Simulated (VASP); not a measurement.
The system is DyBe.

```
Dy Be
1.0
     4.31444    0.00000    0.00000
    -2.15722    3.73642    0.00000
     0.00000    0.00000    4.62414
Dy Be
2 2
Direct
  0.33333 0.66667 0.25000
  0.66667 0.33333 0.75000
  0.00000 0.00000 0.00000
  0.00000 0.00000 0.50000
```

The cell was generated, and may not be a known phase.

- Program: VASP 6.6.1
- Task: relaxation of cell and atoms
- Functional: PBE
- Potentials or basis: VASP PAW PBE potentials, release 64 (Dy_3, Be), 4f in core
- Cutoff: 600 eV
- k mesh: 5 × 5 × 4
- Occupations: gaussian, width 0.2 eV
- Spin: no spin polarisation

At the start: pressure 7.4 GPa; volume 18.64 Å³/atom.

Question: Where does the relaxation end?

Answer: Over 8 steps the energy falls by 221.8 meV/atom and the volume is 19.97 Å³/atom (+7.2 %); space group P6_3/mmc (No. 194, to 0.1 Å) before and after.

The path:
```csv
step,energy change (eV),largest force (eV/Å),pressure (GPa),volume (Å³)
1,0.0000,0.0000,7.37,74.54
2,-0.5256,0.0000,-1.64,83.96
3,-0.5572,0.0000,-3.94,87.36
4,-0.8283,0.0000,-2.79,83.97
5,-0.8690,0.0000,-1.97,82.56
6,-0.8694,0.0000,-1.89,82.42
7,-0.8862,0.0000,0.38,79.27
8,-0.8873,0.0000,-0.08,79.88
```

Final structure:
```cif
data_structure
_symmetry_space_group_name_H-M 'P 1'
_symmetry_Int_Tables_number 1
_cell_length_a 4.7830
_cell_length_b 4.7830
_cell_length_c 4.0319
_cell_angle_alpha 90.000
_cell_angle_beta 90.000
_cell_angle_gamma 120.000
_cell_volume 79.88
loop_
_atom_site_label
_atom_site_type_symbol
_atom_site_fract_x
_atom_site_fract_y
_atom_site_fract_z
_atom_site_occupancy
Dy1 Dy 0.33333 0.66667 0.25000 1
Dy2 Dy 0.66667 0.33333 0.75000 1
Be1 Be 0.00000 0.00000 0.00000 1
Be2 Be 0.00000 0.00000 0.50000 1
```

Cost: the PBE cell relaxation behind this (4 atoms in its input) needed 83 s of wall time on one MPI rank of Intel Xeon 6975P-C (Granite Rapids). The command was `mpirun -np 1 vasp_std > vasp.out`. The host was shared with other jobs, which can slow a run.
